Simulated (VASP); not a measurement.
Mn:

```
Mn
1.0
     0.00000    1.80439    1.80439
     1.80439    0.00000    1.80439
     1.80439    1.80439    0.00000
Mn
1
Direct
  0.00000 0.00000 0.00000
```

| Quantity | Value |
| --- | --- |
| Program | VASP 6.6.1 |
| Task | relaxation of cell and atoms |
| Functional | revPBE |
| Potentials or basis | VASP PAW PBE potentials, release 64 (Mn_pv) |
| Cutoff | 600 eV |
| k mesh | 15 × 15 × 15 |
| Occupations | fermi-dirac, width 0.1 eV |
| Spin | no spin polarisation |

At the start: pressure -16.6 GPa; volume 11.75 Å³/atom.

Q: Where does the relaxation end?

A: Over 4 steps the energy falls by 46.6 meV/atom and the volume is 10.91 Å³/atom (-7.1 %); space group Fm-3m (No. 225, to 0.05 Å).

The path:
| step | energy change (eV) | largest force (eV/Å) | pressure (GPa) | volume (Å³) |
| --- | --- | --- | --- | --- |
| 1 | 0.0000 | 0.0000 | -16.60 | 11.75 |
| 2 | 0.0677 | 0.0000 | 36.38 | 9.80 |
| 3 | -0.0466 | 0.0000 | -0.54 | 10.93 |
| 4 | -0.0466 | 0.0000 | -0.08 | 10.91 |

Final structure:
```
Mn
1.0
     0.00000    1.76055    1.76055
     1.76055    0.00000    1.76055
     1.76055    1.76055    0.00000
Mn
1
Direct
  0.00000 0.00000 0.00000
```

Caveat: the PAW data sets were made with another functional, which shifts forces and pressure a little; the run has no spin polarisation.

Cost: the revPBE cell relaxation behind this took 70 s on one MPI rank of Intel Xeon Platinum 8175M (Skylake/Cascade Lake). Launch command: `mpirun -np 1 vasp_std > vasp.out`. The host was shared, so the time is rough.
